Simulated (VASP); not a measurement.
Crystal: AlNi3.

```
CELL_PARAMETERS angstrom
3.52305 0.00000 0.00000
0.00000 3.52305 0.00000
0.00000 0.00000 3.52305
ATOMIC_POSITIONS crystal
Ni 0.50000 0.50000 0.00000
Ni 0.50000 0.00000 0.50000
Ni 0.00000 0.50000 0.50000
Al 0.00000 0.00000 0.00000
```

| Quantity | Value |
| --- | --- |
| Program | VASP 6.6.1 |
| Task | relaxation of cell and atoms |
| Functional | PBEsol |
| Dispersion | D4 |
| Potentials or basis | VASP PAW PBE potentials, release 64 (Ni, Al) |
| Cutoff | 600 eV |
| k mesh | 8 × 8 × 8 |
| Occupations | fermi-dirac, width 0.05 eV |
| Spin | collinear spin, ferromagnetic start |
| Starting moments | [1.0, 1.0, 1.0, 0.0] μB |

At the start: pressure -4.2 GPa; volume 10.93 Å³/atom.

**Question.** Where does the relaxation end?

**Answer.** Over 3 steps the energy falls by 3.0 meV/atom and the volume is 10.71 Å³/atom (-2.1 %); space group Pm-3m (No. 221, to 0.1 Å) before and after; moment 0.60 μB per cell.

The path:
```tsv
step	energy change (eV)	largest force (eV/Å)	pressure (GPa)	volume (Å³)
1	0.0000	0.0000	-4.21	43.73
2	0.0007	0.0000	4.83	41.94
3	-0.0120	0.0000	0.04	42.82
```

Final structure:
```xyz
4
Lattice="3.4986 0.0000 0.0000 0.0000 3.4986 0.0000 0.0000 0.0000 3.4986" Properties=species:S:1:pos:R:3 pbc="T T T"
Ni    1.7493    1.7493    0.0000
Ni    1.7493    0.0000    1.7493
Ni    0.0000    1.7493    1.7493
Al    0.0000    0.0000    0.0000
```

Caveat: the PAW data sets were made with another functional, which shifts forces and pressure a little.

Cost: the PBEsol+D4 cell relaxation behind this (4 atoms in its input) took 82 s of wall time on one MPI rank of Intel Xeon 6975P-C (Granite Rapids). Launch command: `mpirun -np 1 vasp_std > vasp.out`. The host was shared, so the time is rough.
